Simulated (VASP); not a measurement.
# CaB2 (P6/mmm) in VASP: relaxation of cell and atoms with r2SCAN

Aim: the relaxation of cell and atoms of CaB2 with r2SCAN.

Program: VASP 6.6.1. These are calculated values, not measurements. Logs are shortened: lines on timing, memory, paths and dates and some standing lists are left out, and cuts for length are marked.

## (1) The cell of the first run

It takes space group P6/mmm (No. 191, hexagonal). The conventional cell has a = 3.610 Å, b = 3.610 Å, c = 3.971 Å, α = 90.00°, β = 90.00°, γ = 120.00°. Within 3.8 Å of Ca (site symmetry 6/mmm) lie 12 B at 2.88 Å and 6 Ca at 3.61 Å. B (site symmetry -6m2) has 3 B at 2.08 Å and 6 Ca at 2.88 Å within 2.9 Å.

## (2) Relaxation of cell and atoms, r2SCAN

POSCAR

```
CaB2
1.0
    3.6100000000      0.0000000000      0.0000000000
   -1.8050000000      3.1263517077      0.0000000000
    0.0000000000      0.0000000000      3.9710000000
Ca B
1 2
Direct
    0.0000000000      0.0000000000      0.0000000000
    0.3333333333      0.6666666667      0.5000000000
    0.6666666667      0.3333333333      0.5000000000
```

INCAR.step1

```
  ALGO = Normal
  EDIFF = 1E-5
  EDIFFG = -0.005
  ENCUT = 550
  GGA = PE
  GGA_COMPAT = False
  IBRION = 2
  ISIF = 3
  ISMEAR = 1
  LASPH = True
  LCHARG = False
  LREAL = False
  LWAVE = True
  NELM = 120
  NELMIN = 4
  NSW = 100
  PREC = Accurate
  SIGMA = 0.1
```

INCAR.step2

```
  ALGO = Normal
  EDIFF = 1E-7
  EDIFFG = -0.01
  ENCUT = 550
  GGA_COMPAT = False
  IBRION = 2
  ISIF = 3
  ISMEAR = 1
  ISTART = 1
  LASPH = True
  LCHARG = False
  LMIXTAU = True
  LREAL = False
  LWAVE = False
  METAGGA = R2SCAN
  NELM = 120
  NELMIN = 4
  NSW = 60
  PREC = Accurate
  SIGMA = 0.1
```

KPOINTS

```
k-points
0
Gamma
  6 6 5
```

Potentials or basis: VASP PAW PBE potentials, release 64 (Ca_sv, B).

Launch:

```
cat potpaw_PBE.64/Ca_sv/POTCAR potpaw_PBE.64/B/POTCAR > POTCAR
cp INCAR.step1 INCAR
mpirun -np 1 vasp_std > vasp.out
cp INCAR.step2 INCAR
mpirun -np 1 vasp_std > vasp.out
```

OUTCAR:

```text
EDIFF = 1E-7
   EDIFFG = -0.01
   ENCUT = 550
   IBRION = 2
   ISIF = 3
   ISMEAR = 1
   ISTART = 1
   LASPH = True
   LREAL = False
   METAGGA = R2SCAN
   NELM = 120
   NELMIN = 4
   NSW = 60
   PREC = Accurate

 ion  position               nearest neighbor table
   1  0.000  0.000  0.000-
   2  0.333  0.667  0.500-   3 2.08   3 2.08   3 2.08
   3  0.667  0.333  0.500-   2 2.08   2 2.08   2 2.08

  LATTYP: Found a hexagonal cell.
 ALAT       =     3.6100000000
 C/A-ratio  =     1.1000000000

  Lattice vectors:

 A1 = (   3.6100000000,   0.0000000000,   0.0000000000)
 A2 = (  -1.8050000000,   3.1263517077,   0.0000000000)
 A3 = (   0.0000000000,   0.0000000000,   3.9710000000)

Analysis of symmetry for initial positions (statically):
=====================================================================
 Subroutine PRICEL returns:
 Original cell was already a primitive cell.

 Routine SETGRP: Setting up the symmetry group for a
 hexagonal supercell.

 Subroutine GETGRP returns: Found 24 space group operations
 (whereof 24 operations were pure point group operations)
 out of a pool of 24 trial point group operations.

The static configuration has the point symmetry D_6h.

Analysis of symmetry for dynamics (positions and initial velocities):
=====================================================================
 Subroutine PRICEL returns:
 Original cell was already a primitive cell.

 Routine SETGRP: Setting up the symmetry group for a
 hexagonal supercell.

 Subroutine GETGRP returns: Found 24 space group operations
 (whereof 24 operations were pure point group operations)
 out of a pool of 24 trial point group operations.

The dynamic configuration has the point symmetry D_6h.

 Subroutine INISYM returns: Found 24 space group operations
 (whereof 24 operations are pure point group operations),
 and found     1 'primitive' translations

----------------------------------------------------------------------------------------

                                     Primitive cell

  volume of cell :      44.8172

  direct lattice vectors                    reciprocal lattice vectors
     3.610000000  0.000000000  0.000000000     0.277008310  0.159930822  0.000000000
    -1.805000000  3.126351708  0.000000000     0.000000000  0.319861645  0.000000000
     0.000000000  0.000000000  3.971000000     0.000000000  0.000000000  0.251825737

  length of vectors
     3.610000000  3.610000000  3.971000000     0.319861645  0.319861645  0.251825737

  position of ions in fractional coordinates (direct lattice)
     0.000000000  0.000000000  0.000000000
[... 72 lines left out ...]
   LSORBIT =      F    spin-orbit coupling
   LASPH  =      T    aspherical Exc in radial PAW
   ENCUT  =  550.0 eV  40.42 Ry    6.36 a.u.   6.90  6.90  7.59*2*pi/ulx,y,z
   NELM   =    120;   NELMIN=  4; NELMDL=  0     # of ELM steps
   EDIFF  = 0.1E-06   stopping-criterion for ELM
   LREAL  =      F    real-space projection
   EDIFFG = -.1E-01   stopping-criterion for IOM
   NSW    =     60    number of steps for IOM
   IBRION =      2    ionic relax: 0-MD 1-quasi-New 2-CG
   NFREE  =      1    steps in history (QN), initial steepest desc. (CG)
   ISIF   =      3    stress and relaxation
   ISYM   =      2    0-nonsym 1-usesym 2-fastsym
   POTIM  = 0.5000    time-step for ionic-motion
   TEBEG  =    0.0;   TEEND  =   0.0 temperature during run
   PSTRESS=    0.0 pullay stress
   NELECT =      16.0000    total number of electrons
   NUPDOWN=      -1.0000    fix difference up-down
   EMIN   =  10.00;   EMAX   =-10.00  energy-range for DOS
   EFERMI =   0.00;   METHOD = LEGACY
   ISMEAR =     1;   SIGMA  =   0.10  broadening in eV -4-tet -1-fermi 0-gaus
   EFERMI_NEDOS =   21; number of points for ismear=-14 and -15
   IALGO  =     38    algorithm
   IMIX   =      4    mixing-type and parameters
     AMIX     =   0.40;   BMIX     =  1.00
     AMIX_MAG =   1.60;   BMIX_MAG =  1.00
  volume/ion in A,a.u.               =      14.94       100.81
  Fermi-wavevector in a.u.,A,eV,Ry     =   1.161359  2.194650 18.350924  1.348755
  Thomas-Fermi vector in A             =   2.297932
   LORBIT       =      0    0 simple, 1 ext, 2 COOP (PROOUT), +10 PAW based schemes
   METAGGA = R2SCAN    functional components
   LHFCALC =     F    Hartree Fock is set to
   AEXX    =    0.0000 exact exchange contribution
   IVDW    =     0    specifies the selected vdW correction
   LEPSILON=     F    determine dielectric tensor
   LRPA    =     F    only Hartree local field effects (RPA)
 conjugate gradient relaxation of ions
 non-spin polarized calculation
 Methfessel and Paxton  Order N= 1 SIGMA  =   0.10
  energy-cutoff  :      550.00
  volume of cell :       44.82
 maximum number of plane-waves:      1338
 NGX is ok and might be reduce to    28

--------------------------------------- Ionic step        1  -------------------------------------------

 number of electron      15.9999999 magnetization

 Free energy of the ion-electron system (eV)
  ---------------------------------------------------
  ext. energy  EPLUGINS =         0.00000000
  ---------------------------------------------------
  free energy    TOTEN  =       -21.45286759 eV

  energy without entropy =      -21.45313999  energy(sigma->0) =      -21.45295839

------------------------ aborting loop because EDIFF is reached ----------------------------------------

  FORCE on cell =-STRESS in cart. coord.  units (eV):
  Direction    XX          YY          ZZ          XY          YZ          ZX
  --------------------------------------------------------------------------------------
  -------------------------------------------------------------------------------------
  Total       -7.0840598     -7.0840598     -0.2691944     -0.0000000     -0.0000000     -0.0000000
  in kB     -253.2490802   -253.2490802     -9.6234701     -0.0000000     -0.0000000     -0.0000000
  external PRESSURE =    -172.0405435 kB  Pullay stress =       0.0000000 kB
[... 209 lines left out ...]
--------------------------------------- Ionic step        7  -------------------------------------------

 number of electron      16.0000001 magnetization

 Free energy of the ion-electron system (eV)
  ---------------------------------------------------
  ext. energy  EPLUGINS =         0.00000000
  ---------------------------------------------------
  free energy    TOTEN  =       -22.29786094 eV

  energy without entropy =      -22.29666608  energy(sigma->0) =      -22.29746266

 E-fermi :   4.6841     XC(G=0): -11.4064

 val. band max:        4.6335486351   @ k =   0.1667   0.0000   0.2000
 cond. band min:       4.6978776261   @ k =   0.3333   0.3333   0.0000
 fundamental gap:      0.0643289910
 Fermi energy:         4.6840964944

 k-point     1 :       0.0000    0.0000    0.0000
  band No.  band energies     occupation
      1     -36.8783      2.00000
      2     -16.9728      2.00000
      3     -16.8142      2.00000
      4     -16.8142      2.00000
      5      -6.4031      2.00000
      6       2.7264      2.00000
      7       5.1188     -0.00000
      8       5.1188     -0.00000
      9       5.3932     -0.00000
     10      10.4322      0.00000
     11      10.4322      0.00000
     12      11.3009      0.00000
[... 328 lines left out ...]
  FREE ENERGIE OF THE ION-ELECTRON SYSTEM (eV)
  ---------------------------------------------------
  free  energy   TOTEN  =       -22.2978609443 eV

  energy  without entropy=      -22.2966660774  energy(sigma->0) =      -22.29746266

 reached required accuracy - stopping structural energy minimisation
```

OSZICAR.step1:

```text
N       E                     dE             d eps       ncg     rms          rms(c)
DAV:   1     0.890948824356E+02    0.89095E+02   -0.80415E+03   504   0.131E+03
DAV:   2    -0.112197530958E+02   -0.10031E+03   -0.95997E+02   544   0.285E+02
DAV:   3    -0.150517205037E+02   -0.38320E+01   -0.37072E+01   704   0.517E+01
DAV:   4    -0.152732164321E+02   -0.22150E+00   -0.22127E+00   832   0.112E+01
[... 66 lines left out ...]
       N       E                     dE             d eps       ncg     rms          rms(c)
DAV:   1    -0.157270156393E+02   -0.58741E-04   -0.15463E-03   536   0.473E-01    0.418E-02
DAV:   2    -0.157269819169E+02    0.33722E-04   -0.11406E-04   620   0.128E-01    0.225E-02
DAV:   3    -0.157269713806E+02    0.10536E-04   -0.50299E-05   788   0.659E-02    0.446E-03
DAV:   4    -0.157269711828E+02    0.19786E-06   -0.17982E-06   260   0.179E-02
   9 F= -.15726971E+02 E0= -.15726904E+02  d E =-.293046E-03
```

Run time: 6.2 min. Hardware: 1 thread of Intel Xeon 8481C, shared host; peak memory 0.19 GiB.

Results:

- Free energy: -22.2979 eV
- Relaxed volume: 12.24 Å³/atom
- Relaxed cell: a = 3.228 Å, b = 3.228 Å, c = 4.068 Å, α = 90.00°, β = 90.00°, γ = 120.00°
- Space group after relaxing (to 0.1 Å): P6/mmm (No. 191)
- Energy gained by relaxing: 281.7 meV/atom
- Ionic steps: 7
- Pressure after relaxing: 0.1 GPa
- Band gap on the k mesh: zero (bands 8 and 9 overlap by 1.58 eV)

Step by step:
```
step  energy change (eV)  largest force (eV/Å)  pressure (GPa)  volume (Å³)
   1              0.0000                0.0000          -17.20        44.82
   2             -0.8055                0.0000            6.53        35.04
   3             -0.8217                0.0000            2.72        35.98
   4             -0.8218                0.0000            2.09        36.14
   5             -0.8445                0.0000           -0.19        36.81
   6             -0.8447                0.0000           -0.45        36.88
   7             -0.8450                0.0000            0.10        36.72
```

Final structure:
```cif
data_structure
_symmetry_space_group_name_H-M 'P 1'
_symmetry_Int_Tables_number 1
_cell_length_a 3.2283
_cell_length_b 3.2283
_cell_length_c 4.0680
_cell_angle_alpha 90.000
_cell_angle_beta 90.000
_cell_angle_gamma 120.000
_cell_volume 36.72
loop_
_atom_site_label
_atom_site_type_symbol
_atom_site_fract_x
_atom_site_fract_y
_atom_site_fract_z
_atom_site_occupancy
Ca1 Ca 0.00000 0.00000 0.00000 1
B1 B 0.33333 0.66667 0.50000 1
B2 B 0.66667 0.33333 0.50000 1
```

Caveat: the volume moved by over 15 % at a fixed basis, so the end points are rough; the PAW data sets were made with another functional, which shifts forces and pressure a little.

The gap in the log of VASP goes by the Fermi energy; the results here count the filled bands.